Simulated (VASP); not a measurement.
# Si (a cell with a defect) in VASP: a series of runs

The runs below take Si (a cell with a defect) through single point, with PBE.

Program: VASP 6.6.1. These are calculated values, not measurements. Logs are shortened: lines on timing, memory, paths and dates and some standing lists are left out, and cuts for length are marked.

### Step 1. The cell of the first run

The cell holds a defect, 63 atoms: a = 10.860 Å, b = 10.860 Å, c = 10.860 Å, α = 90.00°, β = 90.00°, γ = 90.00°.

### Step 2. Single point, PBE

INCAR

```
PREC = Accurate
ENCUT = 520
EDIFF = 1E-6
ISMEAR = 0
SIGMA = 0.05
LREAL = Auto
LASPH = T
NELM = 60
ALGO = Normal
ISIF = 2
LWAVE = F
LCHARG = F
GGA = PE
NELECT = 250.0
NBANDS = 163
```

KPOINTS

```
regular mesh
0
Gamma
  1 1 1
```

POSCAR

```
Si
1.0
   10.8600000000      0.0000000000      0.0000000000
    0.0000000000     10.8600000000      0.0000000000
    0.0000000000      0.0000000000     10.8600000000
Si
63
Direct
    0.4996989871     -0.0009599448      0.0000920810
    0.6251589319      0.1247410681      0.1243363720
    0.7505295580      0.2498284530     -0.0001626151
    0.8756514733      0.3751336096      0.1243627072
    0.7481626151      0.0105689687      0.2602953039
    0.8467717311      0.1533099448      0.4024192449
   -0.0007805709      0.0011693370      0.0025760589
    0.1189420810      0.1264328729      0.1313081952
    0.2484800184      0.2494553407      0.0018074586
    0.3754895028      0.3774093002      0.1244784530
    0.5012488029      0.4991160221     -0.0021345304
    0.6230187845      0.6248688766      0.1244427256
    0.7509637201      0.7520065378      0.0018540516
    0.8739397790      0.8815117864      0.1313393186
    0.2477926335      0.0011210866      0.2508623389
    0.3748557090      0.1250490792      0.3747251381
    0.5010927256      0.2483706262      0.2495970534
    0.6316117864      0.3688243094      0.3731909761
    0.7520811234      0.4992939227      0.2495701657
    0.8753265193      0.6255785451      0.3747070902
    0.5010034991     -0.0000244015      0.4982316759
    0.6307914365      0.1232877532      0.6195337017
    0.8772383978      0.3701381215      0.6200254144
    0.7521278085     -0.0001569982      0.7491257827
    0.8753744936      0.1249825967      0.8754000000
    0.0013654696      0.5006493554      0.0001480663
    0.1245940147      0.6272955801      0.1255826888
    0.2503261510      0.7500383978     -0.0002440147
    0.3730971455      0.8757586556      0.1255404236
   -0.0102639963      0.2520861878      0.2603516575
    0.1255642726      0.3751116943      0.3746855433
    0.2498517495      0.5006287293      0.2490197974
    0.3762716390      0.6240781768      0.3737769797
    0.4997171271      0.7504409761      0.2489660221
    0.6251674033      0.8747297422      0.3746409761
   -0.0104426335      0.0107981584      0.5015217311
    0.1255412523      0.1248686004      0.6246739411
    0.2503802947      0.2498840700      0.4995998158
    0.3771086556      0.3735162063      0.6232283610
    0.5055671271      0.4948422652      0.4990659300
    0.6268231123      0.6233580110      0.6232424494
    0.7504860037      0.7500246777      0.4995891344
    0.8755705341      0.8747720074      0.6246950276
    0.2497402394     -0.0008181400      0.7503249540
    0.3759904236      0.1239135359      0.8740210866
    0.5051190608      0.2494770718      0.7451400552
    0.6267857274      0.3735739411      0.8733402394
    0.7508322284      0.4955415285      0.7453855433
    0.8765353591      0.6245112339      0.8741752302
   -0.0007408840      0.7526606814      0.2508714549
    0.1190217311      0.8814012891      0.3760980663
    0.0003947514      0.4994292818      0.4982043278
    0.1258167587      0.6248831492      0.6271500000
    0.2485564457      0.7518826888      0.4992962247
    0.3754874770      0.8746492634      0.6271813996
    0.0005005525      0.2482975138      0.7491728361
    0.1258974217      0.3773063536      0.8745704420
    0.2524789134      0.4990331492      0.7487427256
    0.3754669429      0.6249181400      0.8746508287
    0.5013116022      0.7479699816      0.7487627072
    0.6230902394      0.8745325046      0.8745568140
    0.0012838858      0.7506059853      0.7503350829
    0.1244908840      0.8759098527      0.8771164825
```

Potentials or basis: VASP PAW PBE potentials, release 64 (Si).

On the command line:

```bash
cat potpaw_PBE.64/Si/POTCAR > POTCAR
mpirun -np 1 vasp_gam > vasp.out
```

OUTCAR:

```text
PREC = Accurate
   ENCUT = 520
   EDIFF = 1E-6
   ISMEAR = 0
   LREAL = Auto
   LASPH = T
   NELM = 60
   ISIF = 2
   GGA = PE
   NELECT = 250.0

 ion  position               nearest neighbor table
   1  0.500  0.999  0.000-  61 2.34  45 2.35  29 2.35   2 2.35
   2  0.625  0.125  0.124-  17 2.34   5 2.35   3 2.35   1 2.35
   3  0.751  0.250  1.000-  47 2.35  25 2.35   4 2.35   2 2.35
   4  0.876  0.375  0.124-  19 2.34  30 2.35   3 2.35  26 2.35
   5  0.748  0.011  0.260-   2 2.35  35 2.35  14 2.41   6 2.44
   6  0.847  0.153  0.402-   5 2.44  30 2.44  36 2.44
   7  0.999  0.001  0.003-  14 2.34   8 2.34  25 2.35  63 2.36
   8  0.119  0.126  0.131-   7 2.34  15 2.34   9 2.40  30 2.41
   9  0.248  0.249  0.002-  10 2.37  57 2.37  45 2.39   8 2.40
  10  0.375  0.377  0.124-  32 2.34  11 2.35   9 2.37  17 2.38
  11  0.501  0.499  0.998-  10 2.35  12 2.35  59 2.35  47 2.36
  12  0.623  0.625  0.124-  34 2.34  11 2.35  13 2.37  19 2.38
  13  0.751  0.752  0.002-  12 2.37  61 2.37  49 2.39  14 2.40
  14  0.874  0.882  0.131-   7 2.34  50 2.34  13 2.40   5 2.41
  15  0.248  0.001  0.251-   8 2.34  51 2.34  16 2.35  29 2.36
  16  0.375  0.125  0.375-  38 2.35  17 2.35  21 2.35  15 2.35
  17  0.501  0.248  0.250-   2 2.34  16 2.35  18 2.35  10 2.38
  18  0.632  0.369  0.373-  19 2.35  17 2.35  40 2.37
  19  0.752  0.499  0.250-   4 2.34  20 2.35  18 2.35  12 2.38
  20  0.875  0.626  0.375-  42 2.35  19 2.35  52 2.35  50 2.35
  21  0.501  1.000  0.498-  35 2.34  22 2.35  16 2.35  55 2.38
  22  0.631  0.123  0.620-  24 2.35  21 2.35  46 2.37
  23  0.877  0.370  0.620-  56 2.35  52 2.35  48 2.36
  24  0.752  1.000  0.749-  43 2.34  22 2.35  25 2.35  61 2.38
  25  0.875  0.125  0.875-   3 2.35  24 2.35  56 2.35   7 2.35
  26  0.001  0.501  0.000-  57 2.34  49 2.35  27 2.35   4 2.35
  27  0.125  0.627  0.126-  28 2.35  26 2.35  32 2.35  50 2.36
  28  0.250  0.750  1.000-  29 2.35  27 2.35  63 2.35  59 2.35
  29  0.373  0.876  0.126-  28 2.35   1 2.35  34 2.35  15 2.36
[... 32 lines left out ...]
  62  0.001  0.751  0.750-  53 2.34  49 2.35  63 2.35  43 2.35
  63  0.124  0.876  0.877-  28 2.35  62 2.35  44 2.35   7 2.36

  LATTYP: Found a simple cubic cell.
 ALAT       =    10.8600000000

  Lattice vectors:

 A1 = (  10.8600000000,   0.0000000000,   0.0000000000)
 A2 = (   0.0000000000,  10.8600000000,   0.0000000000)
 A3 = (   0.0000000000,   0.0000000000,  10.8600000000)

Analysis of symmetry for initial positions (statically):
=====================================================================
 Subroutine PRICEL returns:
 Original cell was already a primitive cell.

 Routine SETGRP: Setting up the symmetry group for a
 simple cubic supercell.

 Subroutine GETGRP returns: Found  1 space group operations
 (whereof  1 operations were pure point group operations)
 out of a pool of 48 trial point group operations.

The static configuration has the point symmetry C_1 .

Analysis of symmetry for dynamics (positions and initial velocities):
=====================================================================
 Subroutine PRICEL returns:
 Original cell was already a primitive cell.

 Routine SETGRP: Setting up the symmetry group for a
 simple cubic supercell.

 Subroutine GETGRP returns: Found  1 space group operations
 (whereof  1 operations were pure point group operations)
 out of a pool of 48 trial point group operations.

The dynamic configuration has the point symmetry C_1 .

 Subroutine INISYM returns: Found  1 space group operations
 (whereof  1 operations are pure point group operations),
 and found     1 'primitive' translations

----------------------------------------------------------------------------------------

                                     Primitive cell

  volume of cell :    1280.8241

  direct lattice vectors                    reciprocal lattice vectors
    10.860000000  0.000000000  0.000000000     0.092081031  0.000000000  0.000000000
     0.000000000 10.860000000  0.000000000     0.000000000  0.092081031  0.000000000
     0.000000000  0.000000000 10.860000000     0.000000000  0.000000000  0.092081031

  length of vectors
    10.860000000 10.860000000 10.860000000     0.092081031  0.092081031  0.092081031

  position of ions in fractional coordinates (direct lattice)
     0.499698987  0.999040055  0.000092081
     0.625158932  0.124741068  0.124336372
     0.750529558  0.249828453  0.999837385
     0.875651473  0.375133610  0.124362707
     0.748162615  0.010568969  0.260295304
     0.846771731  0.153309945  0.402419245
[... 55 lines left out ...]
     0.001283886  0.750605985  0.750335083
     0.124490884  0.875909853  0.877116482

  ion indices of the primitive-cell ions
   primitive index   ion index
                 1           1
                 2           2
                 3           3
                 4           4
                 5           5
                 6           6
[... 55 lines left out ...]
                62          62
                63          63

----------------------------------------------------------------------------------------

 KPOINTS: regular mesh

Automatic generation of k-mesh.
 Grid dimensions read from file:
 generate k-points for:    1    1    1

 Generating k-lattice:

  Cartesian coordinates                     Fractional coordinates (reciprocal lattice)
     0.092081031  0.000000000  0.000000000     1.000000000  0.000000000  0.000000000
     0.000000000  0.092081031  0.000000000     0.000000000  1.000000000  0.000000000
     0.000000000  0.000000000  0.092081031     0.000000000  0.000000000  1.000000000

  Length of vectors
     0.092081031  0.092081031  0.092081031

  Shift w.r.t. Gamma in fractional coordinates (k-lattice)
     0.000000000  0.000000000  0.000000000

 Subroutine IBZKPT returns following result:
 ===========================================

 Found      1 irreducible k-points:

 Following reciprocal coordinates:
            Coordinates               Weight
  0.000000  0.000000  0.000000      1.000000
   k-points           NKPTS =      1   k-points in BZ     NKDIM =      1   number of bands    NBANDS=    163
   number of dos      NEDOS =    301   number of ions     NIONS =     63
   total plane-waves  NPLWV = 592704
   dimension x,y,z NGX =    84 NGY =   84 NGZ =   84
   dimension x,y,z NGXF=   168 NGYF=  168 NGZF=  168
   ions per type =              63
   NGX,Y,Z   is equivalent  to a cutoff of  12.86, 12.86, 12.86 a.u.
   NGXF,Y,Z  is equivalent  to a cutoff of  25.72, 25.72, 25.72 a.u.
 SYSTEM =  unknown system
   PREC   = accura    normal or accurate (medium, high low for compatibility)
   ISTART =      0    job   : 0-new  1-cont  2-samecut
   ICHARG =      2    charge: 1-file 2-atom 10-const
   ISPIN  =      1    spin polarized calculation?
   LNONCOLLINEAR =      F non collinear calculations
   LSORBIT =      F    spin-orbit coupling
   LASPH  =      T    aspherical Exc in radial PAW
   ENCUT  =  520.0 eV  38.22 Ry    6.18 a.u.  20.19 20.19 20.19*2*pi/ulx,y,z
   NELM   =     60;   NELMIN=  2; NELMDL= -5     # of ELM steps
   EDIFF  = 0.1E-05   stopping-criterion for ELM
   LREAL  =      T    real-space projection
   EDIFFG = 0.1E-04   stopping-criterion for IOM
   NSW    =      0    number of steps for IOM
   IBRION =     -1    ionic relax: 0-MD 1-quasi-New 2-CG
   NFREE  =      0    steps in history (QN), initial steepest desc. (CG)
   ISIF   =      2    stress and relaxation
   ISYM   =      2    0-nonsym 1-usesym 2-fastsym
   POTIM  = 0.5000    time-step for ionic-motion
   TEBEG  =    0.0;   TEEND  =   0.0 temperature during run
   PSTRESS=    0.0 pullay stress
   NELECT =     250.0000    total number of electrons
   NUPDOWN=      -1.0000    fix difference up-down
   EMIN   =  10.00;   EMAX   =-10.00  energy-range for DOS
   EFERMI =   0.00;   METHOD = LEGACY
   ISMEAR =     0;   SIGMA  =   0.05  broadening in eV -4-tet -1-fermi 0-gaus
   EFERMI_NEDOS =   21; number of points for ismear=-14 and -15
   IALGO  =     38    algorithm
   IMIX   =      4    mixing-type and parameters
     AMIX     =   0.40;   BMIX     =  1.00
     AMIX_MAG =   1.60;   BMIX_MAG =  1.00
  volume/ion in A,a.u.               =      20.33       137.20
  Fermi-wavevector in a.u.,A,eV,Ry     =   0.949639  1.794557 12.269916  0.901813
  Thomas-Fermi vector in A             =   2.077940
   LORBIT       =      0    0 simple, 1 ext, 2 COOP (PROOUT), +10 PAW based schemes
   GGA     = PE    functional components
   LHFCALC =     F    Hartree Fock is set to
   AEXX    =    0.0000 exact exchange contribution
   IVDW    =     0    specifies the selected vdW correction
   LEPSILON=     F    determine dielectric tensor
   LRPA    =     F    only Hartree local field effects (RPA)
 non-spin polarized calculation
 Gauss-broadening in eV      SIGMA  =   0.05
  energy-cutoff  :      520.00
  volume of cell :     1280.82
 maximum number of plane-waves:     17229
 NGX is ok and might be reduce to    84
   NGX = 41   NGY = 41   NGZ = 41

 number of electron     249.9999984 magnetization

 Free energy of the ion-electron system (eV)
  ---------------------------------------------------
  ext. energy  EPLUGINS =         0.00000000
  ---------------------------------------------------
  free energy    TOTEN  =      -344.28956961 eV

  energy without entropy =     -344.28956961  energy(sigma->0) =     -344.28956961

 E-fermi :   5.6757     XC(G=0):  -9.3099

 val. band max:        5.4214166011   @ k =   0.0000   0.0000   0.0000
 cond. band min:       6.2200513943   @ k =   0.0000   0.0000   0.0000
 fundamental gap:      0.7986347932
 Fermi energy:         5.6756581295

 k-point     1 :       0.0000    0.0000    0.0000
  band No.  band energies     occupation
      1      -6.1706      2.00000
      2      -5.1330      2.00000
      3      -5.1321      2.00000
      4      -5.1006      2.00000
      5      -5.0998      2.00000
      6      -5.0967      2.00000
[... 129 lines left out ...]
    136       6.9116      0.00000
    137       6.9484      0.00000
 [bands above 137 left out]

------------------------ aborting loop because EDIFF is reached ----------------------------------------

  FORCE on cell =-STRESS in cart. coord.  units (eV):
  Direction    XX          YY          ZZ          XY          YZ          ZX
  --------------------------------------------------------------------------------------
  -------------------------------------------------------------------------------------
  Total       -6.8804132     -6.8563172     -6.8201857      1.7020373     -1.4906161      1.5670573
  in kB       -8.6066794     -8.5765378     -8.5313411      2.1290711     -1.8646053      1.9602252
  external PRESSURE =      -8.5715194 kB  Pullay stress =       0.0000000 kB

 VOLUME and BASIS-vectors are now :
 -----------------------------------------------------------------------------
  energy-cutoff  :      520.00
  volume of cell :     1280.82
      direct lattice vectors                 reciprocal lattice vectors
    10.860000000  0.000000000  0.000000000     0.092081031  0.000000000  0.000000000
     0.000000000 10.860000000  0.000000000     0.000000000  0.092081031  0.000000000
     0.000000000  0.000000000 10.860000000     0.000000000  0.000000000  0.092081031

 POSITION                                       TOTAL-FORCE (eV/Angst)
 -----------------------------------------------------------------------------------
      5.42673     10.84957      0.00100        -0.004496      0.011554      0.003280
      6.78923      1.35469      1.35029        -0.002272      0.002286      0.000052
      8.15075      2.71314     10.85823         0.002174     -0.000584     -0.000014
      9.50958      4.07395      1.35058        -0.000436      0.004255     -0.003057
      8.12505      0.11478      2.82681        -0.012835     -0.056037     -0.057290
      9.19594      1.66495      4.37027         0.268386     -0.262149     -0.249927
[... 55 lines left out ...]
      0.01394      8.15158      8.14864        -0.015335      0.001435      0.003003
      1.35197      9.51238      9.52548         0.001184     -0.000853     -0.004850
 -----------------------------------------------------------------------------------
    total drift:                               -0.002888      0.003184      0.007657

  FREE ENERGIE OF THE ION-ELECTRON SYSTEM (eV)
  ---------------------------------------------------
  free  energy   TOTEN  =      -344.2895696149 eV

  energy  without entropy=     -344.2895696149  energy(sigma->0) =     -344.28956961
```

Run time: 3.3 min. Hardware: 1 thread of AMD EPYC 9R45 (Zen 5), shared host; peak memory 0.96 GiB.

Results:

| Property | Result |
| --- | --- |
| Free energy | -344.2896 eV |
| Largest force | 0.451 eV/Å |

Forces in eV/Å, atoms in the order of the input:
```
Si  -0.004  0.012  0.003
Si  -0.002  0.002  0.000
Si   0.002 -0.001  0.000
Si   0.000  0.004 -0.003
Si  -0.013 -0.056 -0.057
Si   0.268 -0.262 -0.250
Si   0.001 -0.001 -0.006
Si   0.024 -0.015 -0.024
Si   0.000  0.000 -0.004
Si   0.000  0.001  0.010
Si  -0.007  0.007  0.014
Si  -0.002  0.000  0.011
Si  -0.002 -0.001 -0.003
Si   0.015 -0.024 -0.024
Si   0.003 -0.002 -0.001
Si  -0.005 -0.002  0.004
Si  -0.007 -0.006  0.001
Si  -0.076  0.076  0.013
Si   0.005  0.005  0.001
Si   0.001  0.005  0.002
Si  -0.010 -0.001 -0.006
Si  -0.072  0.012  0.069
Si  -0.012  0.068  0.067
Si   0.005 -0.001  0.008
Si  -0.001 -0.001  0.004
Si  -0.014  0.002  0.002
Si   0.000 -0.006  0.000
Si   0.002  0.003  0.000
Si   0.005  0.001  0.000
Si   0.053  0.013 -0.055
Si   0.001  0.001  0.003
Si  -0.003  0.002  0.010
Si  -0.011  0.010 -0.004
Si  -0.004  0.003  0.011
Si  -0.002  0.001  0.006
Si   0.054 -0.056  0.008
Si  -0.001  0.000  0.003
Si  -0.001 -0.002 -0.004
Si  -0.019  0.010  0.009
Si  -0.046  0.047  0.022
Si  -0.009  0.019  0.010
Si   0.003  0.003 -0.003
Si  -0.001  0.000  0.003
Si  -0.002  0.012  0.004
Si  -0.009 -0.008  0.011
Si  -0.043  0.025  0.042
Si  -0.009  0.010  0.018
Si  -0.025  0.043  0.042
Si   0.010  0.008  0.010
Si   0.001 -0.004  0.001
Si   0.017 -0.017 -0.004
Si   0.003  0.011 -0.005
Si  -0.011  0.002  0.003
Si   0.001 -0.001 -0.007
Si  -0.002  0.011  0.002
Si   0.002 -0.003  0.011
Si  -0.011  0.004  0.003
Si  -0.013  0.006  0.007
Si  -0.002  0.001  0.002
Si  -0.008  0.014  0.008
Si  -0.005  0.011  0.003
Si  -0.015  0.001  0.003
Si   0.001 -0.001 -0.005
```

Levels at points of the mesh, in eV from the Fermi level:
| k point | band 122 | band 123 | band 124 | band 125 | band 126 | band 127 | band 128 | band 129 |
| --- | --- | --- | --- | --- | --- | --- | --- | --- |
| (0.00, 0.00, 0.00) | -1.07 | -0.31 | -0.31 | -0.25 | 0.54 | 0.55 | 0.59 | 0.79 |

Caveat: the k points lie up to 0.58 Å⁻¹ apart; the cell carries a net charge on a neutralising background, which shifts energy and pressure; the cell is charged against a uniform background, so pressure and absolute levels hang on convention.

(Continued in part 2 of 2.)
